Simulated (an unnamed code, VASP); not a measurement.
InSb in VASP and in the unnamed code

Contents of POSCAR:

```
InSb
1.0
   -0.0081987825      3.2795130122      3.2795130122
    3.2795130122     -0.0081987825      3.2795130122
    3.2713142297      3.2713142297      0.0000000000
In Sb
1 1
Direct
   -0.0004462748     -0.0004462748      0.0004462748
    0.2504462748      0.2504462748      0.2495537252
```

The input INCAR.step1:

```
PREC = Accurate
ENCUT = 520
EDIFF = 1E-5
ISMEAR = -1
SIGMA = 0.02
LREAL = F
LASPH = T
NELM = 60
ALGO = Normal
ISIF = 2
LWAVE = T
LCHARG = F
GGA = PE
NBANDS = 16
```

Contents of INCAR.step2:

```
PREC = Accurate
ENCUT = 520
EDIFF = 1E-7
ISMEAR = -1
SIGMA = 0.02
LREAL = F
LASPH = T
NELM = 60
ALGO = Normal
ISIF = 2
LWAVE = F
LCHARG = F
GGA = PE
LHFCALC = T
HFSCREEN = 0.2079
PRECFOCK = Normal
ISTART = 1
NBANDS = 16
```

Contents of KPOINTS:

```
Automatic mesh
0
Gamma
  4 4 4
```

Input for the unnamed code:

```yaml
crystal:
  lattice:
    - [-0.0081987825, 3.2795130122, 3.2795130122]
    - [3.2795130122, -0.0081987825, 3.2795130122]
    - [3.2713142297, 3.2713142297, 0.0]
  atoms:
    - { symbol: In, position: [-0.0004462748, -0.0004462748, 0.0004462748] }
    - { symbol: Sb, position: [0.2504462748, 0.2504462748, 0.2495537252] }
kpoints:
  mp_grid: { grid: [4, 4, 4] }
  band_path:
    path:
      - [0.0, 0.0, 0.0]
      - [-0.5, -0.5, 0.0]
      - [-0.375, -0.375, 0.25]
      - [-0.375, 0.0, 0.375]
      - [0.0, 0.0, 0.5]
      - [-0.5, -0.25, 0.25]
    npoints: 1
hamiltonian:
  xc: hse06
scf:
  occupations: { method: fermi_dirac, width: 0.02 }
  n_extra_bands: 4
output:
  forces: true
  stress: true
  eigenvalues: true
```

Change from the starting cell: shear_xy strain -0.5%.

Alike in both runs: task single point; functional HSE06; k mesh 4 × 4 × 4; occupations fermi-dirac, width 0.02 eV; no spin polarisation.

|  | VASP | unnamed code |
| --- | --- | --- |
| version | VASP 6.6.1 | unnamed code |
| potentials or method | VASP PAW PBE potentials, release 64 (In_d, Sb) | plane waves, PAW |
| plane-wave cutoff (eV) | 520 | 420 |
| valence electrons in the cell | 18 | 28 |

```tsv
	VASP	unnamed code	unnamed code less VASP
pressure (GPa)	-0.6	-0.1	+0.44
traceless stress, the component that is largest in VASP (GPa)	0.13	0.13	-0.003
rms of the force components (eV/Å)	0.005	0.004	-0.0004
```

Atom by atom the forces differ by 0.000 eV/Å (rms over components). VASP's potentials hold 18 valence electrons a cell and the unnamed code's 28, so a difference there can come from the potentials and not from the codes. The unnamed code's warnings: stress exchange threshold loose, stress scf threshold loose.

Neither program's run includes spin-orbit coupling.
